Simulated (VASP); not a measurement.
# WSe2 (P1) in VASP: a series of runs

Runs on WSe2. Level: PBE+D3(BJ). Tasks: single point.

Program: VASP 6.6.1. These are calculated values, not measurements. Logs are shortened: lines on timing, memory, paths and dates and some standing lists are left out, and cuts for length are marked.

## (1) The cell of the first run

The typed cell holds 6 atoms: a = 3.279 Å, b = 3.279 Å, c = 12.789 Å, α = 90.00°, β = 90.00°, γ = 120.00°.

## (2) Single point, PBE+D3(BJ)

File INCAR:

```
  PREC = Accurate
  ENCUT = 500
  EDIFF = 1E-6
  ISMEAR = 1
  SIGMA = 0.05
  LREAL = F
  LASPH = T
  NELM = 120
  ALGO = Normal
  ISIF = 2
  LWAVE = F
  LCHARG = F
  GGA = PE
  IVDW = 12
  NBANDS = 35
  GGA_COMPAT = F
```

File KPOINTS:

```
regular mesh
0
Gamma
  12 12 2
```

File POSCAR:

```
WSe2
1.0
    3.2790275604      0.0000000000      0.0000000000
   -1.6395137802      2.8397211670      0.0000000000
    0.0000000000      0.0000000000     12.7886113462
W Se
2 4
Direct
    0.3330841876      0.6579235178      0.2469707391
    0.7532025996      0.5488547954      0.7780518821
    0.1544404214      0.5724980488      0.5805603993
    0.6701972407      0.4305465158      0.1013901127
    0.3728115466      0.5505994275      0.8948356894
    0.7162640042      0.2395776947      0.3981911775
```

Potentials or basis: VASP PAW PBE potentials, release 64 (W_sv, Se).

Command:

```
$ cat potpaw_PBE.64/W_sv/POTCAR potpaw_PBE.64/Se/POTCAR > POTCAR
$ mpirun -np 1 vasp_std > vasp.out
```

OUTCAR:

```text
PREC = Accurate
   ENCUT = 500
   EDIFF = 1E-6
   ISMEAR = 1
   LREAL = F
   LASPH = T
   NELM = 120
   ISIF = 2
   GGA = PE
   IVDW = 12
 IVDW          = 12

 ion  position               nearest neighbor table
   1  0.333  0.658  0.247-   4 2.46   6 2.56   6 2.63   4 2.67   4 2.88   6 2.99
   2  0.753  0.549  0.778-   5 1.95   5 2.52   3 2.83
   3  0.154  0.572  0.581-   6 2.67   2 2.83
   4  0.670  0.431  0.101-   1 2.46   1 2.67   1 2.88
   5  0.373  0.551  0.895-   2 1.95   2 2.52
   6  0.716  0.240  0.398-   1 2.56   1 2.63   3 2.67   1 2.99

  LATTYP: Found a hexagonal cell.
 ALAT       =     3.2790275604
 C/A-ratio  =     3.9001231648

  Lattice vectors:

 A1 = (   3.2790275604,   0.0000000000,   0.0000000000)
 A2 = (  -1.6395137802,   2.8397211670,   0.0000000000)
 A3 = (   0.0000000000,   0.0000000000,  12.7886113462)

Analysis of symmetry for initial positions (statically):
=====================================================================
 Subroutine PRICEL returns:
 Original cell was already a primitive cell.

 Routine SETGRP: Setting up the symmetry group for a
 hexagonal supercell.

 Subroutine GETGRP returns: Found  1 space group operations
 (whereof  1 operations were pure point group operations)
 out of a pool of 24 trial point group operations.

The static configuration has the point symmetry C_1 .

Analysis of symmetry for dynamics (positions and initial velocities):
=====================================================================
 Subroutine PRICEL returns:
 Original cell was already a primitive cell.

 Routine SETGRP: Setting up the symmetry group for a
 hexagonal supercell.

 Subroutine GETGRP returns: Found  1 space group operations
 (whereof  1 operations were pure point group operations)
 out of a pool of 24 trial point group operations.

The dynamic configuration has the point symmetry C_1 .

 Subroutine INISYM returns: Found  1 space group operations
 (whereof  1 operations are pure point group operations),
 and found     1 'primitive' translations

----------------------------------------------------------------------------------------

                                     Primitive cell

  volume of cell :     119.0815

  direct lattice vectors                    reciprocal lattice vectors
     3.279027560  0.000000000  0.000000000     0.304968464  0.176073625  0.000000000
    -1.639513780  2.839721167  0.000000000     0.000000000  0.352147250  0.000000000
     0.000000000  0.000000000 12.788611346     0.000000000  0.000000000  0.078194573

  length of vectors
     3.279027560  3.279027560 12.788611346     0.352147250  0.352147250  0.078194573

  position of ions in fractional coordinates (direct lattice)
     0.333084188  0.657923518  0.246970739
     0.753202600  0.548854795  0.778051882
     0.154440421  0.572498049  0.580560399
     0.670197241  0.430546516  0.101390113
     0.372811547  0.550599428  0.894835689
     0.716264004  0.239577695  0.398191178

  ion indices of the primitive-cell ions
   primitive index   ion index
                 1           1
                 2           2
                 3           3
                 4           4
                 5           5
                 6           6

----------------------------------------------------------------------------------------

 KPOINTS: regular mesh

Automatic generation of k-mesh.
 Grid dimensions read from file:
 generate k-points for:   12   12    2

 Generating k-lattice:

  Cartesian coordinates                     Fractional coordinates (reciprocal lattice)
     0.025414039  0.014672802  0.000000000     0.083333333  0.000000000  0.000000000
     0.000000000  0.029345604  0.000000000     0.000000000  0.083333333  0.000000000
     0.000000000  0.000000000  0.039097286     0.000000000  0.000000000  0.500000000

  Length of vectors
     0.029345604  0.029345604  0.039097286

  Shift w.r.t. Gamma in fractional coordinates (k-lattice)
     0.000000000  0.000000000  0.000000000

 Subroutine IBZKPT returns following result:
 ===========================================

 Found    148 irreducible k-points:

 Following reciprocal coordinates:
            Coordinates               Weight
  0.000000  0.000000  0.000000      1.000000
  0.083333  0.000000  0.000000      2.000000
  0.000000  0.083333  0.000000      2.000000
 -0.083333  0.083333  0.000000      2.000000
  0.166667  0.000000  0.000000      2.000000
  0.000000  0.166667  0.000000      2.000000
[... 16 lines left out ...]
  0.166667  0.083333  0.000000      2.000000
 -0.083333  0.250000  0.000000      2.000000
 [... further k-points ...]
   k-points           NKPTS =    148   k-points in BZ     NKDIM =    148   number of bands    NBANDS=     35
   number of dos      NEDOS =    301   number of ions     NIONS =      6
   total plane-waves  NPLWV =  55296
   dimension x,y,z NGX =    24 NGY =   24 NGZ =   96
   dimension x,y,z NGXF=    48 NGYF=   48 NGZF=  192
   ions per type =               2   4
   NGX,Y,Z   is equivalent  to a cutoff of  12.17, 12.17, 12.48 a.u.
   NGXF,Y,Z  is equivalent  to a cutoff of  24.34, 24.34, 24.96 a.u.
 SYSTEM =  unknown system
   PREC   = accura    normal or accurate (medium, high low for compatibility)
   ISTART =      0    job   : 0-new  1-cont  2-samecut
   ICHARG =      2    charge: 1-file 2-atom 10-const
   ISPIN  =      1    spin polarized calculation?
   LNONCOLLINEAR =      F non collinear calculations
   LSORBIT =      F    spin-orbit coupling
   LASPH  =      T    aspherical Exc in radial PAW
   ENCUT  =  500.0 eV  36.75 Ry    6.06 a.u.   5.98  5.98 23.32*2*pi/ulx,y,z
   NELM   =    120;   NELMIN=  2; NELMDL= -5     # of ELM steps
   EDIFF  = 0.1E-05   stopping-criterion for ELM
   LREAL  =      F    real-space projection
   EDIFFG = 0.1E-04   stopping-criterion for IOM
   NSW    =      0    number of steps for IOM
   IBRION =     -1    ionic relax: 0-MD 1-quasi-New 2-CG
   NFREE  =      0    steps in history (QN), initial steepest desc. (CG)
   ISIF   =      2    stress and relaxation
   ISYM   =      2    0-nonsym 1-usesym 2-fastsym
   POTIM  = 0.5000    time-step for ionic-motion
   TEBEG  =    0.0;   TEEND  =   0.0 temperature during run
   PSTRESS=    0.0 pullay stress
   NELECT =      52.0000    total number of electrons
   NUPDOWN=      -1.0000    fix difference up-down
   EMIN   =  10.00;   EMAX   =-10.00  energy-range for DOS
   EFERMI =   0.00;   METHOD = LEGACY
   ISMEAR =     1;   SIGMA  =   0.05  broadening in eV -4-tet -1-fermi 0-gaus
   EFERMI_NEDOS =   21; number of points for ismear=-14 and -15
   IALGO  =     38    algorithm
   IMIX   =      4    mixing-type and parameters
     AMIX     =   0.40;   BMIX     =  1.00
     AMIX_MAG =   1.60;   BMIX_MAG =  1.00
  volume/ion in A,a.u.               =      19.85       133.93
  Fermi-wavevector in a.u.,A,eV,Ry     =   1.242018  2.347074 20.988466  1.542609
  Thomas-Fermi vector in A             =   2.376391
   LORBIT       =      0    0 simple, 1 ext, 2 COOP (PROOUT), +10 PAW based schemes
   GGA     = PE    functional components
   LHFCALC =     F    Hartree Fock is set to
   AEXX    =    0.0000 exact exchange contribution
   IVDW    =    12    specifies the selected vdW correction
   LEPSILON=     F    determine dielectric tensor
   LRPA    =     F    only Hartree local field effects (RPA)
 non-spin polarized calculation
 Methfessel and Paxton  Order N= 1 SIGMA  =   0.05
  energy-cutoff  :      500.00
  volume of cell :      119.08
 maximum number of plane-waves:      3066
   NGX = 11   NGY = 11   NGZ = 47

 number of electron      52.0000007 magnetization

 Free energy of the ion-electron system (eV)
  ---------------------------------------------------
  ext. energy  EPLUGINS =         0.00000000
  ---------------------------------------------------
  free energy    TOTEN  =       -35.09473587 eV

  energy without entropy =      -35.09453240  energy(sigma->0) =      -35.09466805

 E-fermi :   6.7941     XC(G=0): -11.0640

 val. band max:        6.7877221927   @ k =   0.0833   0.4167   0.5000
 cond. band min:       6.7945684360   @ k =  -0.2500   0.1667   0.0000
 fundamental gap:      0.0068462433
 Fermi energy:         6.7940656859

 k-point     1 :       0.0000    0.0000    0.0000
  band No.  band energies     occupation
      1     -67.8547      2.00000
      2     -67.4570      2.00000
      3     -32.2704      2.00000
      4     -32.1047      2.00000
      5     -31.8802      2.00000
      6     -31.8663      2.00000
[... 27 lines left out ...]
     34      10.0958      0.00000
     35      11.6442      0.00000

 k-point     2 :       0.0833    0.0000    0.0000
  band No.  band energies     occupation
      1     -67.8541      2.00000
      2     -67.4562      2.00000
      3     -32.2747      2.00000
      4     -32.1025      2.00000
      5     -31.8892      2.00000
      6     -31.8754      2.00000
[... 27 lines left out ...]
     34      10.2247      0.00000
     35      11.9102      0.00000

 k-point     3 :       0.0000    0.0833    0.0000
  band No.  band energies     occupation
      1     -67.8541      2.00000
      2     -67.4563      2.00000
      3     -32.2704      2.00000
      4     -32.1029      2.00000
      5     -31.8875      2.00000
      6     -31.8766      2.00000
[... 27 lines left out ...]
     34      10.1891      0.00000
     35      11.8893      0.00000
[... 723 lines left out ...]
 k-point    23 :       0.1667    0.0833    0.0000
  band No.  band energies     occupation
      1     -67.8506      2.00000
      2     -67.4525      2.00000
      3     -32.2888      2.00000
      4     -32.0918      2.00000
      5     -31.9543      2.00000
      6     -31.9011      2.00000
[... 27 lines left out ...]
     34      10.7394      0.00000
     35      12.2305      0.00000

 k-point    24 :      -0.0833    0.2500    0.0000
  band No.  band energies     occupation
      1     -67.8507      2.00000
      2     -67.4528      2.00000
      3     -32.2753      2.00000
      4     -32.0966      2.00000
      5     -31.9528      2.00000
      6     -31.8969      2.00000
[... 27 lines left out ...]
     34      10.2538      0.00000
     35      12.3112      0.00000

 [... further k-points ...]

------------------------ aborting loop because EDIFF is reached ----------------------------------------

 Edisp (eV)   -2.86791

 E8    (eV) :    -1.2813

  FORCE on cell =-STRESS in cart. coord.  units (eV):
  Direction    XX          YY          ZZ          XY          YZ          ZX
  --------------------------------------------------------------------------------------
  -------------------------------------------------------------------------------------
  Total       7.20218    -4.06659    12.86481     0.32197     3.76502   -16.63081
  in kB      96.90148   -54.71380   173.08916     4.33194    50.65636  -223.75868
  external pressure =       71.76 kB  Pullay stress =        0.00 kB

 VOLUME and BASIS-vectors are now :
 -----------------------------------------------------------------------------
  energy-cutoff  :      500.00
  volume of cell :      119.08
      direct lattice vectors                 reciprocal lattice vectors
     3.279027560  0.000000000  0.000000000     0.304968464  0.176073625  0.000000000
    -1.639513780  2.839721167  0.000000000     0.000000000  0.352147250  0.000000000
     0.000000000  0.000000000 12.788611346     0.000000000  0.000000000  0.078194573

 POSITION                                       TOTAL-FORCE (eV/Angst)
 -----------------------------------------------------------------------------------
      0.01352      1.86832      3.15841        -0.264877      0.154552      0.315285
      1.56992      1.55859      9.95020         9.604914     -0.063405    -13.804033
     -0.43220      1.62573      7.42456         0.354682      0.173428      2.088911
      1.49171      1.22263      1.29664         1.225032     -1.288131      1.979588
      0.31974      1.56355     11.44371        -9.903042      0.104583     12.013169
      1.95586      0.68033      5.09231        -1.016709      0.918972     -2.592920
 -----------------------------------------------------------------------------------
    total drift:                                0.000111      0.000835      0.000532

  FREE ENERGIE OF THE ION-ELECTRON SYSTEM (eV)
  ---------------------------------------------------
  free  energy   TOTEN  =       -37.9626492782 eV

  energy  without entropy=      -37.9624458054  energy(sigma->0) =      -37.96258145
```

It took 5.7 min on 1 thread of Oxide Virtual Turin-like, shared host; peak memory 0.54 GiB.

Results:

* Free energy: -37.9626 eV
* Pressure: 7.2 GPa
* Largest force: 16.817 eV/Å
* Band gap on the k mesh: zero (bands 26 and 27 overlap by 0.99 eV)
* Dispersion energy per atom: -0.478 eV

Forces in eV/Å, atoms in the order of the input:
```
W    -0.265   0.155   0.315
W     9.605  -0.063 -13.804
Se    0.355   0.173   2.089
Se    1.225  -1.288   1.980
Se   -9.903   0.105  12.013
Se   -1.017   0.919  -2.593
```

Levels at points of the mesh, in eV from the Fermi level:
| k point | band 23 | band 24 | band 25 | band 26 | band 27 | band 28 | band 29 | band 30 |
| --- | --- | --- | --- | --- | --- | --- | --- | --- |
| (0.00, 0.00, 0.00) | -1.01 | -0.41 | -0.07 | 0.74 | 1.00 | 1.06 | 1.47 | 1.69 |
| (0.50, 0.00, 0.00) | -1.33 | -1.25 | -1.08 | -0.03 | 0.79 | 1.34 | 1.59 | 1.89 |
| (0.00, 0.50, 0.00) | -1.49 | -0.85 | -0.28 | 0.07 | 0.34 | 1.14 | 1.93 | 1.99 |
| (0.50, 0.50, 0.00) | -1.40 | -1.26 | -0.97 | -0.15 | 0.69 | 1.43 | 1.56 | 1.93 |
| (0.00, 0.00, 0.50) | -1.00 | -0.47 | -0.07 | 0.57 | 1.01 | 1.05 | 1.51 | 1.64 |
| (0.50, 0.00, 0.50) | -1.32 | -1.21 | -1.04 | -0.01 | 0.86 | 1.12 | 1.57 | 1.83 |
| (0.00, 0.50, 0.50) | -1.55 | -0.83 | -0.31 | 0.01 | 0.44 | 1.43 | 1.75 | 1.98 |
| (0.50, 0.50, 0.50) | -1.48 | -1.13 | -1.09 | -0.07 | 0.78 | 1.42 | 1.65 | 1.83 |

Caveat: the stress differs along the axes, from -5 to 17 GPa; spin-orbit coupling is left out, which moves the levels of the heavy elements; forces of over 1 eV/Å act on the atoms, so gaps and moduli don't describe the material at rest.

## (3) Single point, PBE+D3(BJ) (atoms moved at random and the cell strained at random)

File INCAR:

```
PREC = Accurate ; ENCUT = 500
EDIFF = 1E-6 ; ISMEAR = 0
SIGMA = 0.05 ; LREAL = False
LASPH = True ; NELM = 120
ALGO = Normal ; ISIF = 2
LWAVE = False ; LCHARG = False
GGA = PE ; IVDW = 12
NBANDS = 35 ; GGA_COMPAT = False
```

KPOINTS is that of step 2.

File POSCAR:

```
WSe2
1.0
    3.3025859281      0.0154931184      0.0166622378
   -1.6378755299      2.8245487018     -0.0034013378
    0.0649847795      0.0222011425     12.8538252201
W Se
2 4
Direct
    0.4464183828      0.8158162527      0.2647814303
    0.5528173554      0.2635099943      0.7316036812
    0.3348382472      0.5758065784      0.5974305604
    0.7292442187      0.4915575355      0.1212861659
    0.3511924697      0.6701078418      0.8922123243
    0.5854893263      0.1832017973      0.3926858379
```

Potentials or basis: VASP PAW PBE potentials, release 64 (W_sv, Se).

Command:

```
$ cat potpaw_PBE.64/W_sv/POTCAR potpaw_PBE.64/Se/POTCAR > POTCAR
$ mpirun -np 1 vasp_std > vasp.out
```

Wall time 5.5 min (1 thread of Oxide Virtual Turin-like, shared host); peak memory 0.54 GiB.

The run converged. Its results:

```yaml
Free_energy: -39.4937 eV
Pressure: 9.4 GPa
Largest_force: 17.211 eV/Å
Band_gap_on_the_k_mesh: zero (bands 26 and 27 overlap by 0.27 eV)
Dispersion_energy_per_atom: -0.473 eV
```

Forces in eV/Å, atoms in the order of the input:
```
W    -0.504  -8.671 -14.858
W     3.876  -0.126   3.719
Se   -3.116   0.934  -0.560
Se    1.354  -0.925   0.982
Se   -0.759  -0.729  -2.812
Se   -0.851   9.516  13.529
```

Stress tensor (GPa, compression positive):
```
-2.54 -4.11 -0.63
-4.11  7.11 18.58
-0.63 18.58 23.77
```

Levels at points of the mesh, in eV from the Fermi level:
```csv
k point,band 23,band 24,band 25,band 26,band 27,band 28,band 29,band 30
"(0.00, 0.00, 0.00)",-1.27,-0.46,-0.18,0.05,0.44,0.80,1.15,1.23
"(0.50, 0.00, 0.00)",-1.86,-1.62,-0.83,0.16,0.59,0.83,1.78,1.87
"(0.00, 0.50, 0.00)",-2.14,-1.93,-1.12,-0.29,0.89,1.47,1.76,1.81
"(0.50, 0.50, 0.00)",-2.51,-2.04,-0.57,-0.22,0.69,1.50,1.75,1.80
"(0.00, 0.00, 0.50)",-1.23,-0.46,-0.22,0.05,0.40,0.79,1.08,1.40
"(0.50, 0.00, 0.50)",-1.91,-1.63,-0.82,0.17,0.66,0.98,1.76,1.85
"(0.00, 0.50, 0.50)",-2.22,-1.93,-1.08,-0.33,1.00,1.69,1.75,1.89
"(0.50, 0.50, 0.50)",-2.57,-1.99,-0.64,-0.12,0.67,1.59,1.76,1.76
```

Caveat: the cell differs from its parent crystal (atoms moved at random and the cell strained at random); the stress differs along the axes, from -3 to 24 GPa; spin-orbit coupling is left out, which moves the levels of the heavy elements; forces of over 1 eV/Å act on the atoms, so gaps and moduli don't describe the material at rest.
